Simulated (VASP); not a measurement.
# InSb2As3 (P6/mmm) in VASP: notebook

InSb2As3 is run at these levels: PBE; tasks: relaxation of cell and atoms.

Everything below comes from runs of VASP 6.6.1. Logs are shortened: lines on timing, memory, paths and dates and some standing lists are left out, and cuts for length are marked.

## 1. The cell of the first run

The structure is hexagonal, space group P6/mmm (No. 191). Conventional cell: a = 4.777 Å, b = 4.777 Å, c = 8.871 Å, α = 90.00°, β = 90.00°, γ = 120.00°. In (site symmetry 6/mmm) has 6 As at 2.39 Å within 3.2 Å. Within 3.6 Å of Sb (site symmetry -6m2) lie 3 Sb at 2.76 Å. As (site symmetry mmm) has 4 As at 2.39 Å and 2 In at 2.39 Å within 3.2 Å.

The cell was generated, and may not be a known phase.

## 2. Relaxation of cell and atoms, PBE

The input, INCAR:

```
  PREC = Accurate
  ENCUT = 600
  EDIFF = 1E-6
  ISMEAR = 0
  SIGMA = 0.1
  LREAL = F
  LASPH = T
  NELM = 100
  ALGO = Normal
  ISIF = 3
  LWAVE = F
  LCHARG = F
  GGA = PE
  IBRION = 2
  NSW = 90
  EDIFFG = -0.04
```

The input, KPOINTS:

```
regular mesh
0
Gamma
  6 6 2
```

The input, POSCAR:

```
InSb2As3
1.0
    4.7766563700      0.0000000000      0.0000000000
   -2.3883281800      4.1367057600      0.0000000000
    0.0000000000      0.0000000000      8.8707005000
In Sb As
1 2 3
Direct
    0.0000000000      0.0000000000      0.5000000000
    0.3333333300      0.6666666700      0.0000000000
    0.6666666700      0.3333333300      0.0000000000
    0.5000000000      0.0000000000      0.5000000000
    0.0000000000      0.5000000000      0.5000000000
    0.5000000000      0.5000000000      0.5000000000
```

Potentials or basis: VASP PAW PBE potentials, release 64 (In_d, Sb, As).

Launch:

```bash
$ cat potpaw_PBE.64/In_d/POTCAR potpaw_PBE.64/Sb/POTCAR potpaw_PBE.64/As/POTCAR > POTCAR
$ mpirun -np 1 vasp_std > vasp.out
```

OUTCAR:

```text
PREC = Accurate
   ENCUT = 600
   EDIFF = 1E-6
   ISMEAR = 0
   LREAL = F
   LASPH = T
   NELM = 100
   ISIF = 3
   GGA = PE
   IBRION = 2
   NSW = 90
   EDIFFG = -0.04

 ion  position               nearest neighbor table
   1  0.000  0.000  0.500-   5 2.39   5 2.39   4 2.39   4 2.39   6 2.39   6 2.39
   2  0.333  0.667  0.000-   3 2.76   3 2.76   3 2.76
   3  0.667  0.333  0.000-   2 2.76   2 2.76   2 2.76
   4  0.500  0.000  0.500-   6 2.39   6 2.39   1 2.39   1 2.39   5 2.39   5 2.39
   5  0.000  0.500  0.500-   1 2.39   1 2.39   6 2.39   6 2.39   4 2.39   4 2.39
   6  0.500  0.500  0.500-   4 2.39   4 2.39   5 2.39   5 2.39   1 2.39   1 2.39

  LATTYP: Found a hexagonal cell.
 ALAT       =     4.7766563700
 C/A-ratio  =     1.8570941288

  Lattice vectors:

 A1 = (   4.7766563700,   0.0000000000,   0.0000000000)
 A2 = (  -2.3883281800,   4.1367057600,   0.0000000000)
 A3 = (   0.0000000000,   0.0000000000,   8.8707005000)

Analysis of symmetry for initial positions (statically):
=====================================================================
 Subroutine PRICEL returns:
 Original cell was already a primitive cell.

 Routine SETGRP: Setting up the symmetry group for a
 hexagonal supercell.

 Subroutine GETGRP returns: Found 24 space group operations
 (whereof 24 operations were pure point group operations)
 out of a pool of 24 trial point group operations.

The static configuration has the point symmetry D_6h.

Analysis of symmetry for dynamics (positions and initial velocities):
=====================================================================
 Subroutine PRICEL returns:
 Original cell was already a primitive cell.

 Routine SETGRP: Setting up the symmetry group for a
 hexagonal supercell.

 Subroutine GETGRP returns: Found 24 space group operations
 (whereof 24 operations were pure point group operations)
 out of a pool of 24 trial point group operations.

The dynamic configuration has the point symmetry D_6h.

 Subroutine INISYM returns: Found 24 space group operations
 (whereof 24 operations are pure point group operations),
 and found     1 'primitive' translations

----------------------------------------------------------------------------------------

                                     Primitive cell

  volume of cell :     175.2817

  direct lattice vectors                    reciprocal lattice vectors
     4.776656370  0.000000000  0.000000000     0.209351463  0.120869123  0.000000000
    -2.388328180  4.136705760  0.000000000     0.000000000  0.241738247  0.000000000
     0.000000000  0.000000000  8.870700500     0.000000000  0.000000000  0.112730669

  length of vectors
     4.776656370  4.776656366  8.870700500     0.241738247  0.241738247  0.112730669

  position of ions in fractional coordinates (direct lattice)
     0.000000000  0.000000000  0.500000000
     0.333333330  0.666666670  0.000000000
     0.666666670  0.333333330  0.000000000
     0.500000000  0.000000000  0.500000000
     0.000000000  0.500000000  0.500000000
     0.500000000  0.500000000  0.500000000

  ion indices of the primitive-cell ions
   primitive index   ion index
                 1           1
                 2           2
                 3           3
                 4           4
                 5           5
                 6           6

----------------------------------------------------------------------------------------

 KPOINTS: regular mesh

Automatic generation of k-mesh.
 Grid dimensions read from file:
 generate k-points for:    6    6    2

 Generating k-lattice:

  Cartesian coordinates                     Fractional coordinates (reciprocal lattice)
     0.034891911  0.020144854  0.000000000     0.166666667  0.000000000  0.000000000
     0.000000000  0.040289708  0.000000000     0.000000000  0.166666667  0.000000000
     0.000000000  0.000000000  0.056365334     0.000000000  0.000000000  0.500000000

  Length of vectors
     0.040289708  0.040289708  0.056365334

  Shift w.r.t. Gamma in fractional coordinates (k-lattice)
     0.000000000  0.000000000  0.000000000

 Subroutine IBZKPT returns following result:
 ===========================================

 Found     14 irreducible k-points:

 Following reciprocal coordinates:
            Coordinates               Weight
  0.000000  0.000000  0.000000      1.000000
  0.166667  0.000000  0.000000      6.000000
  0.333333  0.000000  0.000000      6.000000
  0.500000  0.000000  0.000000      3.000000
  0.166667  0.166667  0.000000      6.000000
  0.333333  0.166667  0.000000     12.000000
  0.333333  0.333333  0.000000      2.000000
  0.000000  0.000000  0.500000      1.000000
  0.166667  0.000000  0.500000      6.000000
  0.333333  0.000000  0.500000      6.000000
  0.500000  0.000000  0.500000      3.000000
  0.166667  0.166667  0.500000      6.000000
  0.333333  0.166667  0.500000     12.000000
  0.333333  0.333333  0.500000      2.000000
   k-points           NKPTS =     14   k-points in BZ     NKDIM =     14   number of bands    NBANDS=     23
   number of dos      NEDOS =    301   number of ions     NIONS =      6
   total plane-waves  NPLWV = 115200
   dimension x,y,z NGX =    40 NGY =   40 NGZ =   72
   dimension x,y,z NGXF=    80 NGYF=   80 NGZF=  144
   ions per type =               1   2   3
   NGX,Y,Z   is equivalent  to a cutoff of  13.92, 13.92, 13.49 a.u.
   NGXF,Y,Z  is equivalent  to a cutoff of  27.84, 27.84, 26.99 a.u.
 SYSTEM =  unknown system
   PREC   = accura    normal or accurate (medium, high low for compatibility)
   ISTART =      0    job   : 0-new  1-cont  2-samecut
   ICHARG =      2    charge: 1-file 2-atom 10-const
   ISPIN  =      1    spin polarized calculation?
   LNONCOLLINEAR =      F non collinear calculations
   LSORBIT =      F    spin-orbit coupling
   LASPH  =      T    aspherical Exc in radial PAW
   ENCUT  =  600.0 eV  44.10 Ry    6.64 a.u.   9.54  9.54 17.72*2*pi/ulx,y,z
   NELM   =    100;   NELMIN=  2; NELMDL= -5     # of ELM steps
   EDIFF  = 0.1E-05   stopping-criterion for ELM
   LREAL  =      F    real-space projection
   EDIFFG = -.4E-01   stopping-criterion for IOM
   NSW    =     90    number of steps for IOM
   IBRION =      2    ionic relax: 0-MD 1-quasi-New 2-CG
   NFREE  =      1    steps in history (QN), initial steepest desc. (CG)
   ISIF   =      3    stress and relaxation
   ISYM   =      2    0-nonsym 1-usesym 2-fastsym
   POTIM  = 0.5000    time-step for ionic-motion
   TEBEG  =    0.0;   TEEND  =   0.0 temperature during run
   PSTRESS=    0.0 pullay stress
   NELECT =      38.0000    total number of electrons
   NUPDOWN=      -1.0000    fix difference up-down
   EMIN   =  10.00;   EMAX   =-10.00  energy-range for DOS
   EFERMI =   0.00;   METHOD = LEGACY
   ISMEAR =     0;   SIGMA  =   0.10  broadening in eV -4-tet -1-fermi 0-gaus
   EFERMI_NEDOS =   21; number of points for ismear=-14 and -15
   IALGO  =     38    algorithm
   IMIX   =      4    mixing-type and parameters
     AMIX     =   0.40;   BMIX     =  1.00
     AMIX_MAG =   1.60;   BMIX_MAG =  1.00
  volume/ion in A,a.u.               =      29.21       197.14
  Fermi-wavevector in a.u.,A,eV,Ry     =   0.983461  1.858472 13.159497  0.967196
  Thomas-Fermi vector in A             =   2.114621
   LORBIT       =      0    0 simple, 1 ext, 2 COOP (PROOUT), +10 PAW based schemes
   GGA     = PE    functional components
   LHFCALC =     F    Hartree Fock is set to
   AEXX    =    0.0000 exact exchange contribution
   IVDW    =     0    specifies the selected vdW correction
   LEPSILON=     F    determine dielectric tensor
   LRPA    =     F    only Hartree local field effects (RPA)
 conjugate gradient relaxation of ions
 non-spin polarized calculation
 Gauss-broadening in eV      SIGMA  =   0.10
  energy-cutoff  :      600.00
  volume of cell :      175.28
 maximum number of plane-waves:      5916
 NGX is ok and might be reduce to    40

--------------------------------------- Ionic step        1  -------------------------------------------

 number of electron      37.9999999 magnetization

 Free energy of the ion-electron system (eV)
  ---------------------------------------------------
  ext. energy  EPLUGINS =         0.00000000
  ---------------------------------------------------
  free energy    TOTEN  =       -14.09170747 eV

  energy without entropy =      -14.04361723  energy(sigma->0) =      -14.06766235

------------------------ aborting loop because EDIFF is reached ----------------------------------------

  FORCE on cell =-STRESS in cart. coord.  units (eV):
  Direction    XX          YY          ZZ          XY          YZ          ZX
  --------------------------------------------------------------------------------------
  -------------------------------------------------------------------------------------
  Total       50.1856303     50.1856302     -1.0419930      0.0000001     -0.0000000     -0.0000000
  in kB      458.7260654    458.7260650     -9.5244264      0.0000006     -0.0000000     -0.0000000
  external PRESSURE =     302.6425680 kB  Pullay stress =       0.0000000 kB
[... 1217 lines left out ...]
     22       8.5829      0.00000
     23       9.5365      0.00000

[... ionic steps 4 to 39 ...]

--------------------------------------- Ionic step       40  -------------------------------------------

 number of electron      38.0000006 magnetization

------------------------ aborting loop because EDIFF is reached ----------------------------------------

  FORCE on cell =-STRESS in cart. coord.  units (eV):
  Direction    XX          YY          ZZ          XY          YZ          ZX
  --------------------------------------------------------------------------------------
  -------------------------------------------------------------------------------------
  Total        0.1020376      0.1020376     -0.5110824      0.0000000     -0.0000000      0.0000000
  in kB        1.0292976      1.0292976     -5.1555094      0.0000000     -0.0000000      0.0000000
  external PRESSURE =      -1.0323047 kB  Pullay stress =       0.0000000 kB
[... 65 lines left out ...]
  energy  without entropy=      -23.0665065163  energy(sigma->0) =      -23.07577219

--------------------------------------- Ionic step       42  -------------------------------------------

 number of electron      38.0000002 magnetization

 Free energy of the ion-electron system (eV)
  ---------------------------------------------------
  ext. energy  EPLUGINS =         0.00000000
  ---------------------------------------------------
  free energy    TOTEN  =       -23.08584527 eV

  energy without entropy =      -23.06378979  energy(sigma->0) =      -23.07481753

 E-fermi :   6.0232     XC(G=0):  -9.6094

 val. band max:        6.0077786761   @ k =   0.0000   0.0000   0.5000
 cond. band min:       6.0322739161   @ k =   0.3333   0.1667   0.0000
 fundamental gap:      0.0244952400
 Fermi energy:         6.0232148993

 k-point     1 :       0.0000    0.0000    0.0000
  band No.  band energies     occupation
      1      -8.8027      2.00000
      2      -8.7083      2.00000
      3      -8.7083      2.00000
      4      -8.6660      2.00000
      5      -8.6660      2.00000
      6      -7.6322      2.00000
[... 386 lines left out ...]
  FREE ENERGIE OF THE ION-ELECTRON SYSTEM (eV)
  ---------------------------------------------------
  free  energy   TOTEN  =       -23.0858452719 eV

  energy  without entropy=      -23.0637897850  energy(sigma->0) =      -23.07481753

 reached required accuracy - stopping structural energy minimisation
```

Wall time 25 min (1 thread of Intel Xeon 6975P-C (Granite Rapids), shared host); peak memory 0.4 GiB.

What came out:

- Free energy: -23.0858 eV
- Relaxed volume: 26.42 Å³/atom
- Relaxed cell: a = 6.233 Å, b = 6.233 Å, c = 4.711 Å, α = 90.00°, β = 90.00°, γ = 120.00°
- Space group after relaxing (to 0.1 Å): P6/mmm (No. 191)
- Pressure after relaxing: 0.0 GPa
- Band gap on the k mesh: zero (bands 19 and 20 overlap by 1.63 eV)

Final structure:
```cif
data_structure
_symmetry_space_group_name_H-M 'P 1'
_symmetry_Int_Tables_number 1
_cell_length_a 6.2333
_cell_length_b 6.2333
_cell_length_c 4.7112
_cell_angle_alpha 90.000
_cell_angle_beta 90.000
_cell_angle_gamma 120.000
_cell_volume 158.53
loop_
_atom_site_label
_atom_site_type_symbol
_atom_site_fract_x
_atom_site_fract_y
_atom_site_fract_z
_atom_site_occupancy
In1 In 0.00000 0.00000 0.50000 1
Sb1 Sb 0.33333 0.66667 0.00000 1
Sb2 Sb 0.66667 0.33333 0.00000 1
As1 As 0.50000 0.00000 0.50000 1
As2 As 0.00000 0.50000 0.50000 1
As3 As 0.50000 0.50000 0.50000 1
```

Caveat: a cell axis changed by over 15 % at a fixed basis, so the end point is rough; spin-orbit coupling is left out, which moves the levels of the heavy elements.

## 3. Relaxation of cell and atoms, PBE

This run uses another cell than the first one, of 28.20 Å³/atom.

The input, INCAR:

```
PREC = Accurate ; ENCUT = 600
EDIFF = 1E-7 ; ISMEAR = 0
SIGMA = 0.1 ; LREAL = F
LASPH = T ; NELM = 100
ALGO = Normal ; ISIF = 3
LWAVE = F ; LCHARG = F
GGA = PE ; IBRION = 2
NSW = 100 ; EDIFFG = -0.01
```

The input, KPOINTS:

```
Automatic mesh
0
Gamma
  6 6 10
```

The input, POSCAR:

```
InSb2As3
1.0
    6.9516228379      0.0000000000      0.0000000000
   -3.4758114189      6.0202819751      0.0000000000
    0.0000000000      0.0000000000      4.0429892204
In Sb As
1 2 3
Direct
    0.0000000000      0.0000000000      0.5000000000
    0.3333333333      0.6666666667      0.0000000000
    0.6666666667      0.3333333333      0.0000000000
    0.5000000000      0.0000000000      0.5000000000
    0.0000000000      0.5000000000      0.5000000000
    0.5000000000      0.5000000000      0.5000000000
```

Potentials or basis: VASP PAW PBE potentials, release 64 (In_d, Sb, As).

Launch:

```bash
$ cat potpaw_PBE.64/In_d/POTCAR potpaw_PBE.64/Sb/POTCAR potpaw_PBE.64/As/POTCAR > POTCAR
$ mpirun -np 1 vasp_std > vasp.out
```

Wall time 8.8 min (1 thread of Intel Xeon 6975P-C (Granite Rapids), shared host); peak memory 0.48 GiB.

Results (log left out):

| Item | Value |
| --- | --- |
| Free energy | -22.8981 eV |
| Relaxed volume | 28.96 Å³/atom |
| Relaxed cell | a = 7.161 Å, b = 7.161 Å, c = 3.913 Å, α = 90.00°, β = 90.00°, γ = 120.00° |
| Space group after relaxing (to 0.1 Å) | P6/mmm (No. 191) |
| Energy gained by relaxing | 10.5 meV/atom |
| Ionic steps | 7 |
| Pressure after relaxing | 0.0 GPa |
| Band gap on the k mesh | zero (bands 19 and 20 overlap by 0.93 eV) |

Step by step:
```
step  energy change (eV)  largest force (eV/Å)  pressure (GPa)  volume (Å³)
   1              0.0000                0.0000            0.90       169.20
   2             -0.0331                0.0000           -0.08       173.10
   3             -0.0406                0.0000           -0.76       176.16
   4             -0.0605                0.0000           -0.38       175.29
   5             -0.0619                0.0000           -0.27       175.02
   6             -0.0620                0.0000           -0.24       174.95
   7             -0.0628                0.0000            0.04       173.78
```

Final structure:
```cif
data_structure
_symmetry_space_group_name_H-M 'P 1'
_symmetry_Int_Tables_number 1
_cell_length_a 7.1610
_cell_length_b 7.1610
_cell_length_c 3.9132
_cell_angle_alpha 90.000
_cell_angle_beta 90.000
_cell_angle_gamma 120.000
_cell_volume 173.78
loop_
_atom_site_label
_atom_site_type_symbol
_atom_site_fract_x
_atom_site_fract_y
_atom_site_fract_z
_atom_site_occupancy
In1 In 0.00000 0.00000 0.50000 1
Sb1 Sb 0.33333 0.66667 0.00000 1
Sb2 Sb 0.66667 0.33333 0.00000 1
As1 As 0.50000 0.00000 0.50000 1
As2 As 0.00000 0.50000 0.50000 1
As3 As 0.50000 0.50000 0.50000 1
```

Levels at points of the mesh, in eV from the Fermi level:
| k point | band 16 | band 17 | band 18 | band 19 | band 20 | band 21 | band 22 | band 23 |
| --- | --- | --- | --- | --- | --- | --- | --- | --- |
| (0.00, 0.00, 0.00) | -0.80 | -0.16 | -0.16 | 0.06 | 0.46 | 0.61 | 0.63 | 0.63 |
| (0.50, 0.00, 0.00) | -1.93 | -1.91 | -0.17 | 0.01 | 0.04 | 1.16 | 1.24 | 2.50 |
| (0.00, 0.00, 0.50) | -2.65 | -0.77 | -0.77 | -0.19 | 0.56 | 0.56 | 0.95 | 1.05 |
| (0.50, 0.00, 0.50) | -2.11 | -1.45 | -1.13 | -0.26 | -0.20 | -0.06 | 0.82 | 2.28 |

Caveat: spin-orbit coupling is left out, which moves the levels of the heavy elements.

The gap in the log of VASP goes by the Fermi energy; the results here count the filled bands.